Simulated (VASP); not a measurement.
# TiSbSe4 (P4/mmm) in VASP: single point with PBE

Aim: the single point of TiSbSe4 with PBE.

Program: VASP 6.6.1. These are calculated values, not measurements. Logs are shortened: lines on timing, memory, paths and dates and some standing lists are left out, and cuts for length are marked.

**1. The cell of the first run**

Symmetry: P4/mmm, No. 123, tetragonal system. Conventional cell: a = 3.604 Å, b = 3.604 Å, c = 12.605 Å, α = 90.00°, β = 90.00°, γ = 90.00°. Within 4.4 Å of Ti (site symmetry 4/mmm) lie 10 Se at 3.33 to 4.38 Å and 4 Ti at 3.60 Å. Within 4.2 Å of Sb (site symmetry 4/mmm) lie 10 Se at 3.19 to 4.16 Å and 4 Sb at 3.60 Å. Se (site symmetry 4mm) has 4 Ti at 3.33 Å and 9 Se at 3.39 to 4.29 Å and 1 Sb at 4.16 Å within 4.4 Å. Within 4.2 Å of Se (site symmetry 4mm) lie 4 Sb at 3.19 Å and 9 Se at 3.39 to 3.85 Å.

The cell was generated, and may not be a known phase.

**2. Single point, PBE, collinear spin**

Input file INCAR:

```
SYSTEM = TiSbSe4
PREC = Accurate
ENCUT = 500
EDIFF = 1E-6
ISMEAR = 0
SIGMA = 0.1
LREAL = .False.
LASPH = .True.
NELM = 200
ALGO = Normal
ISIF = 2
LWAVE = .False.
LCHARG = .False.
ISPIN = 2
MAGMOM = 1 0 0 0 0 0
LORBIT = 11
LMAXMIX = 4
GGA = PE
NBANDS = 34
GGA_COMPAT = .False.
```

Input file KPOINTS:

```
Automatic mesh
0
Gamma
  6 6 2
  0 0 0
```

Input file POSCAR:

```
TiSbSe4
1.0
    3.6040959600      0.0000000000      0.0000000000
    0.0000000000      3.6040959600      0.0000000000
    0.0000000000      0.0000000000     12.6049555200
Ti Sb Se
1 1 4
Direct
    0.0000000000      0.0000000000      0.0000000000
    0.5000000000      0.5000000000      0.5000000000
    0.5000000000      0.5000000000      0.1703388400
    0.0000000000      0.0000000000      0.6526067300
    0.0000000000      0.0000000000      0.3473932700
    0.5000000000      0.5000000000      0.8296611600
```

Potentials or basis: VASP PAW PBE potentials, release 64 (Ti_sv, Sb, Se).

Launch:

```console
> cat potpaw_PBE.64/Ti_sv/POTCAR potpaw_PBE.64/Sb/POTCAR potpaw_PBE.64/Se/POTCAR > POTCAR
> mpirun -np 1 vasp_std > vasp.out
```

OUTCAR:

```text
SYSTEM = TiSbSe4
   PREC = Accurate
   ENCUT = 500
   EDIFF = 1E-6
   ISMEAR = 0
   LREAL = .False.
   LASPH = .True.
   NELM = 200
   ISIF = 2
   ISPIN = 2
   LORBIT = 11
   GGA = PE

 ion  position               nearest neighbor table
   1  0.000  0.000  0.000-
   2  0.500  0.500  0.500-   4 3.19   5 3.19   4 3.19   5 3.19   4 3.19   5 3.19   4 3.19   5 3.19

   3  0.500  0.500  0.170-
   4  0.000  0.000  0.653-   2 3.19   2 3.19   2 3.19   2 3.19
   5  0.000  0.000  0.347-   2 3.19   2 3.19   2 3.19   2 3.19
   6  0.500  0.500  0.830-

  LATTYP: Found a simple tetragonal cell.
 ALAT       =     3.6040959600
 C/A-ratio  =     3.4973973113

  Lattice vectors:

 A1 = (   3.6040959600,   0.0000000000,   0.0000000000)
 A2 = (   0.0000000000,   3.6040959600,   0.0000000000)
 A3 = (   0.0000000000,   0.0000000000,  12.6049555200)

Analysis of symmetry for initial positions (statically):
=====================================================================
 Subroutine PRICEL returns:
 Original cell was already a primitive cell.

 Routine SETGRP: Setting up the symmetry group for a
 simple tetragonal supercell.

 Subroutine GETGRP returns: Found 16 space group operations
 (whereof 16 operations were pure point group operations)
 out of a pool of 16 trial point group operations.

The static configuration has the point symmetry D_4h.

Analysis of symmetry for dynamics (positions and initial velocities):
=====================================================================
 Subroutine PRICEL returns:
 Original cell was already a primitive cell.

 Routine SETGRP: Setting up the symmetry group for a
 simple tetragonal supercell.

 Subroutine GETGRP returns: Found 16 space group operations
 (whereof 16 operations were pure point group operations)
 out of a pool of 16 trial point group operations.

The dynamic configuration has the point symmetry D_4h.

Analysis of structural, dynamic, and magnetic symmetry:
=====================================================================
 Subroutine PRICEL returns:
 Original cell was already a primitive cell.

 Routine SETGRP: Setting up the symmetry group for a
 simple tetragonal supercell.

 Subroutine GETGRP returns: Found 16 space group operations
 (whereof 16 operations were pure point group operations)
 out of a pool of 16 trial point group operations.

The overall configuration has the point symmetry D_4h.

 Subroutine INISYM returns: Found 16 space group operations
 (whereof 16 operations are pure point group operations),
 and found     1 'primitive' translations

----------------------------------------------------------------------------------------

                                     Primitive cell

  volume of cell :     163.7322

  direct lattice vectors                    reciprocal lattice vectors
     3.604095960  0.000000000  0.000000000     0.277462091  0.000000000  0.000000000
     0.000000000  3.604095960  0.000000000     0.000000000  0.277462091  0.000000000
     0.000000000  0.000000000 12.604955520     0.000000000  0.000000000  0.079333878

  length of vectors
     3.604095960  3.604095960 12.604955520     0.277462091  0.277462091  0.079333878

  position of ions in fractional coordinates (direct lattice)
     0.000000000  0.000000000  0.000000000
     0.500000000  0.500000000  0.500000000
     0.500000000  0.500000000  0.170338840
     0.000000000  0.000000000  0.652606730
     0.000000000  0.000000000  0.347393270
     0.500000000  0.500000000  0.829661160

  ion indices of the primitive-cell ions
   primitive index   ion index
                 1           1
                 2           2
                 3           3
                 4           4
                 5           5
                 6           6

----------------------------------------------------------------------------------------

 KPOINTS: Automatic mesh

Automatic generation of k-mesh.
 Grid dimensions read from file:
 generate k-points for:    6    6    2

 Generating k-lattice:

  Cartesian coordinates                     Fractional coordinates (reciprocal lattice)
     0.046243682  0.000000000  0.000000000     0.166666667  0.000000000  0.000000000
     0.000000000  0.046243682  0.000000000     0.000000000  0.166666667  0.000000000
     0.000000000  0.000000000  0.039666939     0.000000000  0.000000000  0.500000000

  Length of vectors
     0.046243682  0.046243682  0.039666939

  Shift w.r.t. Gamma in fractional coordinates (k-lattice)
     0.000000000  0.000000000  0.000000000

 Subroutine IBZKPT returns following result:
 ===========================================

 Found     20 irreducible k-points:

 Following reciprocal coordinates:
            Coordinates               Weight
  0.000000  0.000000  0.000000      1.000000
  0.166667  0.000000  0.000000      4.000000
  0.333333  0.000000  0.000000      4.000000
  0.500000  0.000000  0.000000      2.000000
  0.166667  0.166667  0.000000      4.000000
  0.333333  0.166667  0.000000      8.000000
[... 12 lines left out ...]
  0.500000  0.333333  0.500000      4.000000
  0.500000  0.500000  0.500000      1.000000
   k-points           NKPTS =     20   k-points in BZ     NKDIM =     20   number of bands    NBANDS=     34
   number of dos      NEDOS =    301   number of ions     NIONS =      6
   total plane-waves  NPLWV =  75264
   dimension x,y,z NGX =    28 NGY =   28 NGZ =   96
   dimension x,y,z NGXF=    56 NGYF=   56 NGZF=  192
   ions per type =               1   1   4
   NGX,Y,Z   is equivalent  to a cutoff of  12.92, 12.92, 12.66 a.u.
   NGXF,Y,Z  is equivalent  to a cutoff of  25.83, 25.83, 25.32 a.u.
 SYSTEM =  TiSbSe4
   PREC   = accura    normal or accurate (medium, high low for compatibility)
   ISTART =      0    job   : 0-new  1-cont  2-samecut
   ICHARG =      2    charge: 1-file 2-atom 10-const
   ISPIN  =      2    spin polarized calculation?
   LNONCOLLINEAR =      F non collinear calculations
   LSORBIT =      F    spin-orbit coupling
   LASPH  =      T    aspherical Exc in radial PAW
   ENCUT  =  500.0 eV  36.75 Ry    6.06 a.u.   6.57  6.57 22.98*2*pi/ulx,y,z
   NELM   =    200;   NELMIN=  2; NELMDL= -5     # of ELM steps
   EDIFF  = 0.1E-05   stopping-criterion for ELM
   LREAL  =      F    real-space projection
   EDIFFG = 0.1E-04   stopping-criterion for IOM
   NSW    =      0    number of steps for IOM
   IBRION =     -1    ionic relax: 0-MD 1-quasi-New 2-CG
   NFREE  =      0    steps in history (QN), initial steepest desc. (CG)
   ISIF   =      2    stress and relaxation
   ISYM   =      2    0-nonsym 1-usesym 2-fastsym
   POTIM  = 0.5000    time-step for ionic-motion
   TEBEG  =    0.0;   TEEND  =   0.0 temperature during run
   PSTRESS=    0.0 pullay stress
   NELECT =      41.0000    total number of electrons
   NUPDOWN=      -1.0000    fix difference up-down
   EMIN   =  10.00;   EMAX   =-10.00  energy-range for DOS
   EFERMI =   0.00;   METHOD = LEGACY
   ISMEAR =     0;   SIGMA  =   0.10  broadening in eV -4-tet -1-fermi 0-gaus
   EFERMI_NEDOS =   21; number of points for ismear=-14 and -15
   IALGO  =     38    algorithm
   IMIX   =      4    mixing-type and parameters
     AMIX     =   0.40;   BMIX     =  1.00
     AMIX_MAG =   1.60;   BMIX_MAG =  1.00
  volume/ion in A,a.u.               =      27.29       184.15
  Fermi-wavevector in a.u.,A,eV,Ry     =   1.031870  1.949951 14.486867  1.064755
  Thomas-Fermi vector in A             =   2.166039
   LORBIT       =     11    0 simple, 1 ext, 2 COOP (PROOUT), +10 PAW based schemes
   GGA     = PE    functional components
   LHFCALC =     F    Hartree Fock is set to
   AEXX    =    0.0000 exact exchange contribution
   IVDW    =     0    specifies the selected vdW correction
   LEPSILON=     F    determine dielectric tensor
   LRPA    =     F    only Hartree local field effects (RPA)
 spin polarized calculation
 Gauss-broadening in eV      SIGMA  =   0.10
  energy-cutoff  :      500.00
  volume of cell :      163.73
 maximum number of plane-waves:      4190
 NGX is ok and might be reduce to    28

 number of electron      41.0000006 magnetization      -0.0679060

 number of electron      41.0000006 magnetization       0.0005409

 Free energy of the ion-electron system (eV)
  ---------------------------------------------------
  ext. energy  EPLUGINS =         0.00000000
  ---------------------------------------------------
  free energy    TOTEN  =       -23.89215207 eV

  energy without entropy =      -23.85417794  energy(sigma->0) =      -23.87316500

 E-fermi :   3.7329     XC(G=0):  -9.4093

 val. band max:        3.7166215648   @ k =   0.1667   0.0000   0.5000
 cond. band min:       3.7417913089   @ k =   0.0000   0.0000   0.5000
 fundamental gap:      0.0251697442
 Fermi energy:         3.7329202037

 spin component 1

 k-point     1 :       0.0000    0.0000    0.0000
  band No.  band energies     occupation
      1     -54.3911      1.00000
      2     -30.7148      1.00000
      3     -30.5191      1.00000
      4     -30.5191      1.00000
      5      -9.9035      1.00000
      6      -9.3776      1.00000
[... 24 lines left out ...]
     31       8.5963      0.00000
     32       8.7673      0.00000

 k-point     2 :       0.1667    0.0000    0.0000
  band No.  band energies     occupation
      1     -54.3906      1.00000
      2     -30.7140      1.00000
      3     -30.5275      1.00000
      4     -30.5185      1.00000
      5      -9.6876      1.00000
      6      -9.2052      1.00000
[... 24 lines left out ...]
     31       9.0706      0.00000
     32       9.7425      0.00000
[... 593 lines left out ...]
     31       8.2393      0.00000
     32       9.0230      0.00000

 k-point    20 :       0.5000    0.5000    0.5000
  band No.  band energies     occupation
      1     -54.3869      1.00000
      2     -30.7087      1.00000
      3     -30.5493      1.00000
      4     -30.5493      1.00000
      5      -8.0346      1.00000
      6      -7.8599      1.00000
[... 24 lines left out ...]
     31       7.8580      0.00000
     32       7.8580      0.00000
 Fermi energy:         3.7329202037

 spin component 2

 k-point     1 :       0.0000    0.0000    0.0000
  band No.  band energies     occupation
      1     -54.3908      1.00000
      2     -30.7146      1.00000
      3     -30.5187      1.00000
      4     -30.5187      1.00000
      5      -9.9035      1.00000
      6      -9.3775      1.00000
[... 24 lines left out ...]
     31       8.5964      0.00000
     32       8.7674      0.00000

 k-point     2 :       0.1667    0.0000    0.0000
  band No.  band energies     occupation
      1     -54.3902      1.00000
      2     -30.7138      1.00000
      3     -30.5271      1.00000
      4     -30.5180      1.00000
      5      -9.6876      1.00000
      6      -9.2052      1.00000
[... 24 lines left out ...]
     31       9.0707      0.00000
     32       9.7424      0.00000
[... 593 lines left out ...]
     31       8.2393      0.00000
     32       9.0230      0.00000

 k-point    20 :       0.5000    0.5000    0.5000
  band No.  band energies     occupation
      1     -54.3865      1.00000
      2     -30.7086      1.00000
      3     -30.5488      1.00000
      4     -30.5488      1.00000
      5      -8.0347      1.00000
      6      -7.8599      1.00000
[... 24 lines left out ...]
     31       7.8580      0.00000
     32       7.8580      0.00000
 [bands above 32 left out]

------------------------ aborting loop because EDIFF is reached ----------------------------------------

  FORCE on cell =-STRESS in cart. coord.  units (eV):
  Direction    XX          YY          ZZ          XY          YZ          ZX
  --------------------------------------------------------------------------------------
  -------------------------------------------------------------------------------------
  Total       -9.4387315     -9.4387315    -14.7442314      0.0000000      0.0000000      0.0000000
  in kB      -92.3613357    -92.3613357   -144.2775346      0.0000000      0.0000000      0.0000000
  external PRESSURE =    -109.6667353 kB  Pullay stress =       0.0000000 kB

 VOLUME and BASIS-vectors are now :
 -----------------------------------------------------------------------------
  energy-cutoff  :      500.00
  volume of cell :      163.73
      direct lattice vectors                 reciprocal lattice vectors
     3.604095960  0.000000000  0.000000000     0.277462091  0.000000000  0.000000000
     0.000000000  3.604095960  0.000000000     0.000000000  0.277462091  0.000000000
     0.000000000  0.000000000 12.604955520     0.000000000  0.000000000  0.079333878

 POSITION                                       TOTAL-FORCE (eV/Angst)
 -----------------------------------------------------------------------------------
      0.00000      0.00000      0.00000         0.000000      0.000000      0.000000
      1.80205      1.80205      6.30248         0.000000      0.000000      0.000000
      1.80205      1.80205      2.14711        -0.000000      0.000000     -2.281809
      0.00000      0.00000      8.22608         0.000000     -0.000000     -0.975412
      0.00000      0.00000      4.37888         0.000000     -0.000000      0.975412
      1.80205      1.80205     10.45784         0.000000     -0.000000      2.281809
 -----------------------------------------------------------------------------------
    total drift:                               -0.000000      0.000000      0.000000

  FREE ENERGIE OF THE ION-ELECTRON SYSTEM (eV)
  ---------------------------------------------------
  free  energy   TOTEN  =       -23.8921520702 eV

  energy  without entropy=      -23.8541779371  energy(sigma->0) =      -23.87316500

 total charge

# of ion       s       p       d       tot
------------------------------------------
    1        2.107   5.996   1.733   9.836
    2        1.308   0.836   0.041   2.185
    3        1.509   2.090   0.016   3.615
    4        1.512   2.118   0.021   3.651
    5        1.512   2.118   0.021   3.651
    6        1.509   2.090   0.016   3.615
--------------------------------------------------
tot          9.459  15.248   1.847  26.553

 magnetization (x)

# of ion       s       p       d       tot
------------------------------------------
    1        0.000   0.000   0.000   0.000
    2        0.000   0.000   0.000   0.000
    3       -0.000  -0.000   0.000  -0.000
    4       -0.000  -0.000   0.000  -0.000
    5       -0.000  -0.000   0.000  -0.000
    6       -0.000  -0.000   0.000  -0.000
--------------------------------------------------
tot         -0.000  -0.000   0.000   0.000
```

It took 7.5 min on 1 thread of Intel Xeon (Emerald Rapids), shared host; peak memory 0.42 GiB.

What came out:

```yaml
Free_energy: -23.8922 eV
Pressure: -11.0 GPa
Largest_force: 2.282 eV/Å
Net_moment: 0.00 μB per cell
Valence_electrons_inside_the_program's_atomic_spheres: Ti 9.84; Sb 2.19; Se 3.62, 3.65 (each value once)
```

Forces in eV/Å, atoms in the order of the input:
```
Ti   0.000  0.000  0.000
Sb   0.000  0.000  0.000
Se   0.000  0.000 -2.282
Se   0.000  0.000 -0.975
Se   0.000  0.000  0.975
Se   0.000  0.000  2.282
```

Stress tensor (GPa, compression positive):
```
 -9.24   0.00   0.00
  0.00  -9.24   0.00
  0.00   0.00 -14.43
```

Caveat: the stress differs along the axes, from -14 to -9 GPa; spin-orbit coupling is left out, which moves the levels of the heavy elements; forces of over 1 eV/Å act on the atoms, so gaps and moduli don't describe the material at rest.
